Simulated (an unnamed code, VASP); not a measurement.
**Two plane-wave programs on MgZn2TeS2**

```
Mg Zn Te S
1.0
     4.35671    0.00000    0.00000
     0.00000    4.35671    0.00000
     0.00000    0.00000    7.27126
Mg Zn Te S
1 2 1 2
Direct
  0.00000 0.00000 0.00000
  0.50000 0.00000 0.82913
  0.00000 0.50000 0.17087
  0.50000 0.50000 0.00000
  0.50000 0.00000 0.31821
  0.00000 0.50000 0.68179
```

Change from the starting cell: species swapped into the Nd2FeSi2Ru type (P-4m2, No. 115).

Alike in both runs: task single point; functional PBE; k mesh 4 × 4 × 4; occupations gaussian, width 0.1 eV; no spin polarisation.

|  | VASP | unnamed code |
| --- | --- | --- |
| version | VASP 6.6.1 | unnamed code |
| potentials or method | VASP PAW PBE potentials, release 64 (Mg, Zn, Te, S) | scalar-relativistic, plane waves, PAW |
| plane-wave cutoff (eV) | 520 | 420 |
| valence electrons in the cell | 44 | 62 |

The unnamed code gave:

- gap on the k mesh at the Fermi level (eV): none
- pressure (GPa): 5.8
- traceless stress, the component that is largest in VASP (GPa): -4.16
- rms of the force components (eV/Å): 1.106

Q: What did VASP give for the same quantities?

A: gap on the k mesh at the Fermi level (eV): none; pressure (GPa): 5.8; traceless stress, the component that is largest in VASP (GPa): -4.15; rms of the force components (eV/Å): 1.111.

Atom by atom the forces differ by 0.005 eV/Å (rms over components). A gap of «none» marks a metal or a gap that the smearing closes. The functional is the same, so the differences come from potentials, cutoffs and numerics. VASP's potentials hold 44 valence electrons a cell and the unnamed code's 62, so a difference there can come from the potentials and not from the codes.

The k mesh is coarse, so the values compare programs but aren't converged. Neither program's run includes spin-orbit coupling.

Cost of the runs:

- unnamed code: 7.5 s of wall time on 1 thread of an Arm Neoverse V2, started by `dft run input.yaml --threads 1 --pin off --max-ram 2560MiB --backend cpu --events-out ev --progress --plain --runs-dir out`.

Each time is that of a single run on a shared host, so it is rough. A run may also have computed things that aren't shown. The unnamed code was a development build. These times show the scale of the cost.
